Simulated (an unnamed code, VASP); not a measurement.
Cd: VASP beside the unnamed code

Contents of INCAR:

```
SYSTEM = Cd
PREC     = Accurate       ! precision mode
ENCUT    = 500            ! plane-wave cutoff, eV
EDIFF    = 1E-7           ! SCF threshold, eV
ISMEAR   = 0              ! smearing method
SIGMA    = 0.1            ! smearing width, eV
LREAL    = .FALSE.        ! projectors in reciprocal space
LASPH    = .TRUE.         ! aspherical terms in the spheres
NELM     = 120            ! most SCF steps
ALGO     = Normal         ! electronic algorithm
ISIF     = 3              ! what is computed and relaxed
LWAVE    = .FALSE.        ! write WAVECAR
LCHARG   = .FALSE.        ! write CHGCAR
GGA      = PS             ! functional
IBRION   = 2              ! ionic algorithm
NSW      = 80             ! ionic steps
EDIFFG   = -0.01          ! ionic threshold
GGA_COMPAT= .FALSE.      
NELMIN   = 4
```

KPOINTS

```
Automatic mesh
0
G
  16 16 16
  0 0 0
```

The input POSCAR:

```
Cd
1.0
   -1.8908159187      1.8908159187      1.8908159187
    1.8908159187     -1.8908159187      1.8908159187
    1.8908159187      1.8908159187     -1.8908159187
Cd
1
Direct
    0.0000000000      0.0000000000      0.0000000000
```

Input for the unnamed code:

```yaml
crystal:
  lattice:
    - [-1.8908159187, 1.8908159187, 1.8908159187]
    - [1.8908159187, -1.8908159187, 1.8908159187]
    - [1.8908159187, 1.8908159187, -1.8908159187]
  atoms:
    - { symbol: Cd, position: [0.0, 0.0, 0.0] }
basis:
  ecutwfc: 420
kpoints:
  mp_grid: { grid: [16, 16, 16] }
hamiltonian:
  xc: pbesol
scf:
  occupations: { method: gaussian, width: 0.1 }
output:
  forces: true
  stress: true
  eigenvalues: true
relax:
  adjacent_minimum: "off"
  f_tol: 0.01
  max_steps: 60
  cell: { stress_tol: 0.1 }
```

Alike in both runs: task relaxation of cell and atoms; functional PBEsol; k mesh 16 × 16 × 16; occupations gaussian, width 0.1 eV; no spin polarisation.

|  | VASP | unnamed code |
| --- | --- | --- |
| version | VASP 6.6.1 | unnamed code |
| potentials or method | VASP PAW PBE potentials, release 64 (Cd), cutoff 500 eV | scalar-relativistic, plane waves, PAW |
| valence electrons in the cell | 12 | 20 |

```tsv
	VASP	unnamed code	unnamed code less VASP
gap on the k mesh at the Fermi level, each at its own relaxed structure (eV)	none	none	-
relaxed volume (Å³/atom)	21.45	21.38	-0.068
relaxed cell length with the largest relative difference (Å)	3.031	3.028	-0.0032
```

VASP's potentials were made for PBE, not for PBEsol. A gap of «none» marks a metal or a gap that the smearing closes. VASP's potentials hold 12 valence electrons a cell and the unnamed code's 20, so a difference there can come from the potentials and not from the codes.

Noted on VASP's run: the volume moved by over 15 %.

Run times:

|  | VASP | unnamed code |
| --- | --- | --- |
| wall time | not given | 20 s |
| run on | 1 core | 1 thread |
| processor | Intel Xeon 8259CL | Arm Neoverse V1 |
| launch command | `mpirun -np 1 vasp_std > vasp.out` | `dft run input.yaml --threads 1 --pin off --max-ram 2560MiB --backend cpu --events-out ev --progress --plain --runs-dir out` |

Each time is that of a single run on a host shared with other jobs, which can slow it. The unnamed code's time covers its whole relaxation, of 6 steps. The unnamed code was a development build. These times show the scale of the cost.
